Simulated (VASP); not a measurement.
A run of VASP 6.6.1 is set up as follows.

File INCAR:

```
SYSTEM = LiW3
  ALGO = Normal
  EDIFF = 1E-6
  ENCUT = 750
  GGA = PE
  GGA_COMPAT = .False.
  ISIF = 2
  ISMEAR = 0
  LASPH = .True.
  LCHARG = .False.
  LREAL = .False.
  LWAVE = .False.
  NBANDS = 30
  NELM = 120
  PREC = Accurate
  SIGMA = 0.1
```

File KPOINTS:

```
k-points
0
Gamma
  6 6 2
  0 0 0
```

The input POSCAR:

```
LiW3
1.0
    2.5083747600      0.0000000000      0.0000000000
   -1.2541873800      2.1723162600      0.0000000000
    0.0000000000      0.0000000000      7.6983784000
Li W
1 3
Direct
    0.0000000000      0.0000000000      0.5000000000
    0.0000000000      0.0000000000      0.0000000000
    0.3333333300      0.6666666700      0.2430066800
    0.6666666700      0.3333333300      0.7569933200
```

Potentials or basis: VASP PAW PBE potentials, release 64 (Li_sv, W_sv).

The run is started by

```console
$ cat potpaw_PBE.64/Li_sv/POTCAR potpaw_PBE.64/W_sv/POTCAR > POTCAR
$ mpirun -np 1 vasp_std > vasp.out
```

What does it give for the pressure?

205.6 GPa.

What does it give for the band gap on the k mesh?

Zero (an odd number of electrons rules out a gap without spin polarisation).

What does it give for the largest force?

9.320 eV/Å.

Stress tensor (GPa, compression positive):
```
207.18   0.00   0.00
  0.00 207.18   0.00
  0.00   0.00 202.57
```

Caveat: the k points lie up to 0.48 Å⁻¹ apart, too coarse for converged energies and pressures of a metal; spin-orbit coupling is left out, which moves the levels of the heavy elements; forces of over 1 eV/Å act on the atoms, so gaps and moduli don't describe the material at rest.

Time and hardware: the PBE single point behind this (4 atoms in its input) took 50 s on one MPI rank of Intel Xeon 8481C. The host was shared with other jobs.
